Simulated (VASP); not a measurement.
Wanted: the native input for a VASP 6.6.1 run.

```yaml
Task: single point
Functional: PBE
Potentials_or_basis: VASP PAW PBE potentials, release 64 (Cs_sv, I)
Cutoff: 500 eV
k_mesh: 4 × 4 × 4
Occupations: gaussian, width 0.01 eV
Spin: no spin polarisation
Dipole_correction: no
Further_INCAR_settings: ALGO = Normal; EDIFF = 1e-06; NBANDS = 15; ISYM = 0
```

The structure of CsI lies in POSCAR:

```
CsI
1.0
    0.0000000000      4.3710249210      4.3710249210
    4.3710249210      0.0000000000      4.3710249210
    4.3710249210      4.3710249210      0.0000000000
Cs I
1 1
Direct
    0.0000000000      0.0000000000      0.0000000000
    0.2500000000      0.2500000000      0.2500000000
```

These files were run (other wordings do the same):

INCAR

```
SYSTEM = CsI
PREC = Accurate ; ENCUT = 500
EDIFF = 1E-6 ; ISMEAR = 0
SIGMA = 0.01 ; LREAL = .False.
LASPH = .True. ; NELM = 120
ALGO = Normal ; ISIF = 2
LWAVE = .False. ; LCHARG = .False.
GGA = PE ; NBANDS = 15
ISYM = 0 ; GGA_COMPAT = .False.
```

KPOINTS

```
regular mesh
0
Gamma
  4 4 4
  0 0 0
```

Potentials or basis: VASP PAW PBE potentials, release 64 (Cs_sv, I).

Command:

```bash
$ cat potpaw_PBE.64/Cs_sv/POTCAR potpaw_PBE.64/I/POTCAR > POTCAR
$ mpirun -np 1 vasp_std > vasp.out
```

It gave:

```yaml
Pressure: 0.0 GPa
Band_gap_on_the_k_mesh: 3.72 eV, indirect (least direct gap 3.84 eV)
```

Caveat: spin-orbit coupling is left out, which moves the levels of the heavy elements.

Wall time 3 min on 1 thread of AMD EPYC 7R13, with other jobs on the host, peak memory 0.31 GiB.
